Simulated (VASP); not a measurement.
Crystal: Sc.

```
CELL_PARAMETERS angstrom
2.96846 0.00000 0.00000
0.00000 2.96846 0.00000
0.00000 0.00000 2.96846
ATOMIC_POSITIONS crystal
Sc 0.00000 0.00000 0.00000
```

This isn't the form of Sc at room conditions, which is hcp.

Base run:

| Item | Value |
| --- | --- |
| Program | VASP 6.6.1 |
| Functional | PBE |
| Potentials or basis | VASP PAW PBE potentials, release 64 (Sc_sv) |
| Cutoff | 500 eV |
| k mesh | 12 × 12 × 12 |
| Occupations | fermi-dirac, width 0.28 eV |
| Spin | no spin polarisation |

Its results: band gap on the k mesh zero (an odd number of electrons rules out a gap without spin polarisation); pressure 1.0 GPa.

The run is repeated on the same cell with these changes: occupations from fermi-dirac, width 0.28 eV to methfessel-paxton, width 0.15 eV. What comes out?

Band gap on the k mesh zero (an odd number of electrons rules out a gap without spin polarisation); pressure 0.0 GPa.

Caveats: so wide a smearing shifts energies and pressures (at least some runs).

Timing: of two timed runs behind this (PBE single point), the shorter took 12 s of wall time and the longer 14 s, on one MPI rank of Intel Xeon Platinum 8488C (Sapphire Rapids). Launch command: `mpirun -np 1 vasp_std > vasp.out`. The hosts were shared with other jobs, which can slow a run.
